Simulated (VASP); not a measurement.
# Al (I4/mmm) in VASP: notebook

Runs on Al. Level: PBE. Tasks: single point, relaxation of cell and atoms.

Everything below comes from runs of VASP 6.6.1. Logs are shortened: lines on timing, memory, paths and dates and some standing lists are left out, and cuts for length are marked.

**1. The cell of the first run**

The typed cell holds 1 atom: a = 2.857 Å, b = 2.857 Å, c = 2.857 Å, α = 119.99°, β = 119.99°, γ = 90.02°.

**2. Single point, PBE**

Contents of INCAR:

```
SYSTEM = Al
PREC     = Accurate       ! precision mode
ENCUT    = 520            ! plane-wave cutoff, eV
EDIFF    = 1E-6           ! SCF threshold, eV
ISMEAR   = 0              ! smearing method
SIGMA    = 0.1            ! smearing width, eV
LREAL    = .False.        ! projectors in reciprocal space
LASPH    = .True.         ! aspherical terms in the spheres
NELM     = 60             ! most SCF steps
ALGO     = Fast           ! electronic algorithm
ISIF     = 2              ! what is computed and relaxed
LWAVE    = .False.        ! write WAVECAR
LCHARG   = .True.         ! write CHGCAR
GGA      = PE             ! functional
LELF     = .True.         ! ELF
LVHAR    = .True.       
NBANDS   = 8              ! bands
```

Contents of KPOINTS:

```
regular mesh
0
Gamma
  26 26 26
  0 0 0
```

Contents of POSCAR:

```
Al
1.0
   -1.4288718164      1.4288718164      2.0199313761
    1.4288718164     -1.4288718164      2.0199313761
    1.4288718164      1.4288718164     -2.0199313761
Al
1
Direct
    0.0000000000      0.0000000000      0.0000000000
```

Potentials or basis: VASP PAW PBE potentials, release 64 (Al).

Command:

```sh
> cat potpaw_PBE.64/Al/POTCAR > POTCAR
> mpirun -np 1 vasp_std > vasp.out
```

OUTCAR:

```text
SYSTEM = Al
   PREC = Accurate
   ENCUT = 520
   EDIFF = 1E-6
   ISMEAR = 0
   LREAL = .False.
   LASPH = .True.
   NELM = 60
   ISIF = 2
   GGA = PE

 ion  position               nearest neighbor table
   1  0.000  0.000  0.000-

  LATTYP: Found a body centered tetragonal cell.
 ALAT       =     2.8577436328
 C/A-ratio  =     1.4136547120

  Lattice vectors:

 A1 = (  -1.4288718164,   1.4288718164,   2.0199313761)
 A2 = (   1.4288718164,  -1.4288718164,   2.0199313761)
 A3 = (   1.4288718164,   1.4288718164,  -2.0199313761)

Analysis of symmetry for initial positions (statically):
=====================================================================
 Subroutine PRICEL returns:
 Original cell was already a primitive cell.

 Routine SETGRP: Setting up the symmetry group for a
 body centered tetragonal supercell.

 Subroutine GETGRP returns: Found 16 space group operations
 (whereof 16 operations were pure point group operations)
 out of a pool of 16 trial point group operations.

The static configuration has the point symmetry D_4h.

Analysis of symmetry for dynamics (positions and initial velocities):
=====================================================================
 Subroutine PRICEL returns:
 Original cell was already a primitive cell.

 Routine SETGRP: Setting up the symmetry group for a
 body centered tetragonal supercell.

 Subroutine GETGRP returns: Found 16 space group operations
 (whereof 16 operations were pure point group operations)
 out of a pool of 16 trial point group operations.

The dynamic configuration has the point symmetry D_4h.

 Subroutine INISYM returns: Found 16 space group operations
 (whereof 16 operations are pure point group operations),
 and found     1 'primitive' translations

----------------------------------------------------------------------------------------

                                     Primitive cell

  volume of cell :      16.4962

  direct lattice vectors                    reciprocal lattice vectors
    -1.428871816  1.428871816  2.019931376     0.000000000  0.349926420  0.247533162
     1.428871816 -1.428871816  2.019931376     0.349926420  0.000000000  0.247533162
     1.428871816  1.428871816 -2.019931376     0.349926420  0.349926420  0.000000000

  length of vectors
     2.857179046  2.857179046  2.857179046     0.428627071  0.428627071  0.494870690

  position of ions in fractional coordinates (direct lattice)
     0.000000000  0.000000000  0.000000000

  ion indices of the primitive-cell ions
   primitive index   ion index
                 1           1

----------------------------------------------------------------------------------------

 KPOINTS: regular mesh

Automatic generation of k-mesh.
 Grid dimensions read from file:
 generate k-points for:   26   26   26

 Generating k-lattice:

  Cartesian coordinates                     Fractional coordinates (reciprocal lattice)
     0.000000000  0.013458708  0.009520506     0.038461538 -0.000000000  0.000000000
     0.013458708  0.000000000  0.009520506    -0.000000000  0.038461538  0.000000000
     0.013458708  0.013458708  0.000000000     0.000000000  0.000000000  0.038461538

  Length of vectors
     0.016485657  0.016485657  0.019033488

  Shift w.r.t. Gamma in fractional coordinates (k-lattice)
     0.000000000  0.000000000  0.000000000

 Subroutine IBZKPT returns following result:
 ===========================================

 Found   1330 irreducible k-points:

 Following reciprocal coordinates:
            Coordinates               Weight
  0.000000  0.000000  0.000000      1.000000
  0.038462  0.000000 -0.000000      8.000000
  0.076923  0.000000 -0.000000      8.000000
  0.115385 -0.000000  0.000000      8.000000
  0.153846  0.000000  0.000000      8.000000
  0.192308  0.000000  0.000000      8.000000
[... 16 lines left out ...]
  0.346154  0.038462 -0.000000     16.000000
  0.384615  0.038462  0.000000     16.000000
 [... further k-points ...]
   k-points           NKPTS =   1330   k-points in BZ     NKDIM =   1330   number of bands    NBANDS=      8
   number of dos      NEDOS =    301   number of ions     NIONS =      1
   total plane-waves  NPLWV =  13824
   dimension x,y,z NGX =    24 NGY =   24 NGZ =   24
   dimension x,y,z NGXF=    48 NGYF=   48 NGZF=   48
   ions per type =               1
   NGX,Y,Z   is equivalent  to a cutoff of  13.96, 13.96, 13.96 a.u.
   NGXF,Y,Z  is equivalent  to a cutoff of  27.93, 27.93, 27.93 a.u.
 SYSTEM =  Al
   PREC   = accura    normal or accurate (medium, high low for compatibility)
   ISTART =      0    job   : 0-new  1-cont  2-samecut
   ICHARG =      2    charge: 1-file 2-atom 10-const
   ISPIN  =      1    spin polarized calculation?
   LNONCOLLINEAR =      F non collinear calculations
   LSORBIT =      F    spin-orbit coupling
   LASPH  =      T    aspherical Exc in radial PAW
   ENCUT  =  520.0 eV  38.22 Ry    6.18 a.u.   5.31  5.31  5.31*2*pi/ulx,y,z
   NELM   =     60;   NELMIN=  2; NELMDL= -5     # of ELM steps
   EDIFF  = 0.1E-05   stopping-criterion for ELM
   LREAL  =      F    real-space projection
   EDIFFG = 0.1E-04   stopping-criterion for IOM
   NSW    =      0    number of steps for IOM
   IBRION =     -1    ionic relax: 0-MD 1-quasi-New 2-CG
   NFREE  =      0    steps in history (QN), initial steepest desc. (CG)
   ISIF   =      2    stress and relaxation
   ISYM   =      2    0-nonsym 1-usesym 2-fastsym
   POTIM  = 0.5000    time-step for ionic-motion
   TEBEG  =    0.0;   TEEND  =   0.0 temperature during run
   PSTRESS=    0.0 pullay stress
   NELECT =       3.0000    total number of electrons
   NUPDOWN=      -1.0000    fix difference up-down
   EMIN   =  10.00;   EMAX   =-10.00  energy-range for DOS
   EFERMI =   0.00;   METHOD = LEGACY
   ISMEAR =     0;   SIGMA  =   0.10  broadening in eV -4-tet -1-fermi 0-gaus
   EFERMI_NEDOS =   21; number of points for ismear=-14 and -15
   IALGO  =     68    algorithm
   IMIX   =      4    mixing-type and parameters
     AMIX     =   0.40;   BMIX     =  1.00
     AMIX_MAG =   1.60;   BMIX_MAG =  1.00
  volume/ion in A,a.u.               =      16.50       111.32
  Fermi-wavevector in a.u.,A,eV,Ry     =   0.927515  1.752749 11.704871  0.860284
  Thomas-Fermi vector in A             =   2.053593
   LORBIT       =      0    0 simple, 1 ext, 2 COOP (PROOUT), +10 PAW based schemes
   GGA     = PE    functional components
   LHFCALC =     F    Hartree Fock is set to
   AEXX    =    0.0000 exact exchange contribution
   IVDW    =     0    specifies the selected vdW correction
   LEPSILON=     F    determine dielectric tensor
   LRPA    =     F    only Hartree local field effects (RPA)
 non-spin polarized calculation
 RMM-DIIS sequential band-by-band and
 Gauss-broadening in eV      SIGMA  =   0.10
  energy-cutoff  :      520.00
  volume of cell :       16.50
 maximum number of plane-waves:       459
 NGX is ok and might be reduce to    24

 number of electron       3.0000000 magnetization

 Free energy of the ion-electron system (eV)
  ---------------------------------------------------
  ext. energy  EPLUGINS =         0.00000000
  ---------------------------------------------------
  free energy    TOTEN  =        -3.74814507 eV

  energy without entropy =       -3.74619948  energy(sigma->0) =       -3.74717228

 E-fermi :   8.0148     XC(G=0): -10.1974

 val. band max:        8.0139060691   @ k =  -0.3462   0.3846   0.3462
 cond. band min:       8.0154143299   @ k =  -0.2692  -0.3462   0.0769
 fundamental gap:      0.0015082608
 Fermi energy:         8.0148189770

 k-point     1 :       0.0000    0.0000    0.0000
  band No.  band energies     occupation
      1      -3.1334      2.00000
      2      20.6217      0.00000
      3      20.6217      0.00000
      4      20.6260      0.00000
      5      22.1160      0.00000
      6      22.1173      0.00000
      7      22.1173      0.00000
      8      24.4701      0.00000

 k-point     2 :       0.0385    0.0000   -0.0000
  band No.  band energies     occupation
      1      -3.0932      2.00000
      2      19.7388      0.00000
      3      20.4529      0.00000
      4      20.4558      0.00000
      5      22.3483      0.00000
      6      22.3491      0.00000
      7      22.5404      0.00000
      8      24.9020      0.00000

 k-point     3 :       0.0769    0.0000   -0.0000
  band No.  band energies     occupation
      1      -2.9725      2.00000
      2      18.2649      0.00000
      3      20.1130      0.00000
      4      20.1160      0.00000
      5      22.7714      0.00000
      6      22.8725      0.00000
      7      22.8733      0.00000
      8      26.0622      0.00000

 k-point     4 :       0.1154   -0.0000    0.0000
  band No.  band energies     occupation
      1      -2.7717      2.00000
      2      16.7092      0.00000
      3      19.7602      0.00000
      4      19.7637      0.00000
      5      22.7456      0.00000
      6      23.5036      0.00000
      7      23.5040      0.00000
      8      25.8451      0.00000

 k-point     5 :       0.1538    0.0000    0.0000
  band No.  band energies     occupation
      1      -2.4911      2.00000
      2      15.1567      0.00000
      3      19.4454      0.00000
      4      19.4493      0.00000
      5      22.6346      0.00000
      6      24.0137      0.00000
      7      24.0178      0.00000
      8      25.2921      0.00000
[... 177 lines left out ...]
 k-point    22 :       0.3077    0.0385   -0.0000
  band No.  band energies     occupation
      1      -0.3311      2.00000
      2       8.9638      0.00000
      3      17.6883      0.00000
      4      19.6006      0.00000
      5      20.8135      0.00000
      6      21.9729      0.00000
      7      22.6731      0.00000
      8      25.9294      0.00000

 k-point    23 :       0.3462    0.0385   -0.0000
  band No.  band energies     occupation
      1       0.3642      2.00000
      2       7.6829      2.00000
      3      17.7055      0.00000
      4      19.6195      0.00000
      5      20.2366      0.00000
      6      21.4019      0.00000
      7      22.7308      0.00000
      8      25.3482      0.00000

 k-point    24 :       0.3846    0.0385    0.0000
  band No.  band energies     occupation
      1       1.1343      2.00000
      2       6.4668      2.00000
      3      17.7912      0.00000
      4      19.6587      0.00000
      5      19.7705      0.00000
      6      20.8880      0.00000
      7      22.8591      0.00000
      8      24.8103      0.00000

 [... further k-points ...]

------------------------ aborting loop because EDIFF is reached ----------------------------------------

  FORCE on cell =-STRESS in cart. coord.  units (eV):
  Direction    XX          YY          ZZ          XY          YZ          ZX
  --------------------------------------------------------------------------------------
  -------------------------------------------------------------------------------------
  Total       -0.0053319     -0.0053319     -0.0036711      0.0000000      0.0000000      0.0000000
  in kB       -0.5178518     -0.5178518     -0.3565501      0.0000000      0.0000000      0.0000000
  external PRESSURE =      -0.4640846 kB  Pullay stress =       0.0000000 kB

 VOLUME and BASIS-vectors are now :
 -----------------------------------------------------------------------------
  energy-cutoff  :      520.00
  volume of cell :       16.50
      direct lattice vectors                 reciprocal lattice vectors
    -1.428871816  1.428871816  2.019931376     0.000000000  0.349926420  0.247533162
     1.428871816 -1.428871816  2.019931376     0.349926420  0.000000000  0.247533162
     1.428871816  1.428871816 -2.019931376     0.349926420  0.349926420  0.000000000

 POSITION                                       TOTAL-FORCE (eV/Angst)
 -----------------------------------------------------------------------------------
      0.00000      0.00000      0.00000         0.000000      0.000000     -0.000000
 -----------------------------------------------------------------------------------
    total drift:                                0.000000      0.000000      0.000000

  FREE ENERGIE OF THE ION-ELECTRON SYSTEM (eV)
  ---------------------------------------------------
  free  energy   TOTEN  =        -3.7481450724 eV

  energy  without entropy=       -3.7461994793  energy(sigma->0) =       -3.74717228
```

It took 47 s on 1 thread of Intel Xeon 6975P-C (Granite Rapids), shared host; peak memory 0.26 GiB.

What came out:

```yaml
Free_energy: -3.7481 eV
Pressure: 0.0 GPa
Band_gap_on_the_k_mesh: zero (an odd number of electrons rules out a gap without spin polarisation)
```

**3. Relaxation of cell and atoms, PBE**

Contents of INCAR:

```
ALGO = Fast ; EDIFF = 1E-6
EDIFFG = -0.01 ; ENCUT = 600
GGA = PE ; IBRION = 2
ISIF = 3 ; ISMEAR = 0
LASPH = T ; LCHARG = F
LREAL = F ; LWAVE = F
NELM = 60 ; NSW = 100
PREC = Accurate ; SIGMA = 0.1
```

Contents of KPOINTS:

```
k-points
0
Gamma
  26 26 26
```

Contents of POSCAR:

```
Al
1.0
   -1.4385440150      1.4385440150      1.9898771466
    1.4385440150     -1.4385440150      1.9898771466
    1.4385440150      1.4385440150     -1.9898771466
Al
1
Direct
    0.0000000000      0.0000000000      0.0000000000
```

Potentials or basis: VASP PAW PBE potentials, release 64 (Al).

Command:

```sh
> cat potpaw_PBE.64/Al/POTCAR > POTCAR
> mpirun -np 1 vasp_std > vasp.out
```

Run time: 67 s. Hardware: 1 thread of Intel Xeon 6975P-C (Granite Rapids), shared host; peak memory 0.27 GiB.

The run converged. Its results:

```
Free energy                           : -3.7482 eV
Relaxed volume                        : 16.49 Å³/atom
Relaxed cell                          : a = 2.856 Å, b = 2.856 Å, c = 2.856 Å, α = 119.98°, β = 119.98°, γ = 90.03°
Space group after relaxing (to 0.1 Å) : Fm-3m (No. 225)
Energy gained by relaxing             : 1.0 meV/atom
Ionic steps                           : 7
Pressure after relaxing               : 0.0 GPa
Band gap on the k mesh                : zero (an odd number of electrons rules out a gap without spin polarisation)
```

The path:
| step | energy change (eV) | largest force (eV/Å) | pressure (GPa) | volume (Å³) |
| --- | --- | --- | --- | --- |
| 1 | 0.0000 | 0.0000 | 0.09 | 16.47 |
| 2 | -0.0005 | 0.0000 | -0.01 | 16.49 |
| 3 | -0.0010 | 0.0000 | -0.30 | 16.55 |
| 4 | -0.0010 | 0.0000 | -0.26 | 16.54 |
| 5 | -0.0010 | 0.0000 | -0.24 | 16.54 |
| 6 | -0.0010 | 0.0000 | 0.13 | 16.46 |
| 7 | -0.0010 | 0.0000 | 0.02 | 16.49 |

Final structure:
```
CELL_PARAMETERS angstrom
-1.42867 1.42867 2.01923
1.42867 -1.42867 2.01923
1.42867 1.42867 -2.01923
ATOMIC_POSITIONS crystal
Al 0.00000 0.00000 0.00000
```

Levels at points of the mesh, in eV from the Fermi level:
```
           k point  band 1  band 2  band 3  band 4
(0.00, 0.00, 0.00)  -11.15   12.61   12.61   12.62
(0.50, 0.00, 0.00)   -4.61   -4.39   11.40   11.41
(0.50, 0.50, 0.00)   -2.94   -1.62    5.25    5.59
(0.50, 0.50, 0.50)   -2.93   -1.60    5.24    5.58
```
